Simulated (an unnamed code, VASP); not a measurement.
# MgTl in VASP and in the unnamed code

INCAR

```
SYSTEM = MgTl
PREC     = Accurate       ! precision mode
ENCUT    = 520            ! plane-wave cutoff, eV
EDIFF    = 1E-6           ! SCF threshold, eV
ISMEAR   = -1             ! smearing method
SIGMA    = 0.05           ! smearing width, eV
LREAL    = .False.        ! projectors in reciprocal space
LASPH    = .True.         ! aspherical terms in the spheres
NELM     = 60             ! most SCF steps
ALGO     = Normal         ! electronic algorithm
ISIF     = 2              ! what is computed and relaxed
LWAVE    = .False.        ! write WAVECAR
LCHARG   = .False.        ! write CHGCAR
NBANDS   = 14             ! bands
```

The input KPOINTS:

```
Automatic mesh
0
Gamma
  9 9 9
  0 0 0
```

Contents of POSCAR:

```
MgTl
1.0
    3.5623000000      0.0000000000      0.0000000000
    0.0000000000      3.5623000000      0.0000000000
    0.0000000000      0.0000000000      3.6350000000
Mg Tl
1 1
Direct
    0.0000000000      0.0000000000      0.0000000000
    0.5000000000      0.5000000000      0.5000000000
```

Input for the unnamed code:

```yaml
crystal:
  lattice:
    - [3.5623, 0.0, 0.0]
    - [0.0, 3.5623, 0.0]
    - [0.0, 0.0, 3.635]
  atoms:
    - { symbol: Mg, position: [0.0, 0.0, 0.0] }
    - { symbol: Tl, position: [0.5, 0.5, 0.5] }
kpoints:
  mp_grid: { grid: [9, 9, 9] }
  band_path:
    path:
      - [0.0, 0.0, 0.0]
      - [0.0, 0.5, 0.0]
      - [0.5, 0.5, 0.0]
      - [0.0, 0.0, 0.0]
      - [0.0, 0.0, 0.5]
      - [0.0, 0.5, 0.5]
      - [0.5, 0.5, 0.5]
      - [0.0, 0.0, 0.5]
      - [0.0, 0.5, 0.0]
    npoints: 5
scf:
  occupations: { method: fermi_dirac, width: 0.05 }
hamiltonian:
  xc: lda
  pseudopotentials: { kind: all_electron, lapw: { basis_error: 0.0005 } }
output:
  forces: true
  stress: true
  eigenvalues: true
```

Change from the starting cell: equal xx and yy strain of -2 %.

Alike in both runs: task single point; functional LDA; k mesh 9 × 9 × 9; occupations fermi-dirac, width 0.05 eV; no spin polarisation.

|  | VASP | unnamed code |
| --- | --- | --- |
| version | VASP 6.6.1 | unnamed code |
| potentials or method | VASP PAW LDA potentials, release 64 (Mg, Tl_d), cutoff 520 eV | all-electron LAPW, scalar-relativistic |

VASP gave:

* pressure (GPa): -1.2
* traceless stress, the component that is largest in VASP (GPa): 0.19

Question: Estimate the unnamed code's values.

Answer: Pressure (GPa): -0.9; traceless stress, the component that is largest in VASP (GPa): 0.19.

LDA's correlation is that of Perdew and Zunger in VASP and of Perdew and Wang (1992) in the unnamed code. The unnamed code ran all-electron here, and VASP with PAW potentials.

Neither program's run includes spin-orbit coupling.

Cost of the runs:

- unnamed code: 21 s of wall time on 1 thread of an Arm Neoverse V1, started by `dft run input.yaml --threads 1 --pin off --max-ram 3072MiB --backend cpu --events-out ev --progress --plain --runs-dir out`.

Each run was timed once on a host shared with other jobs, which can slow it. A run may also have computed things that aren't shown. The unnamed code was a development build.
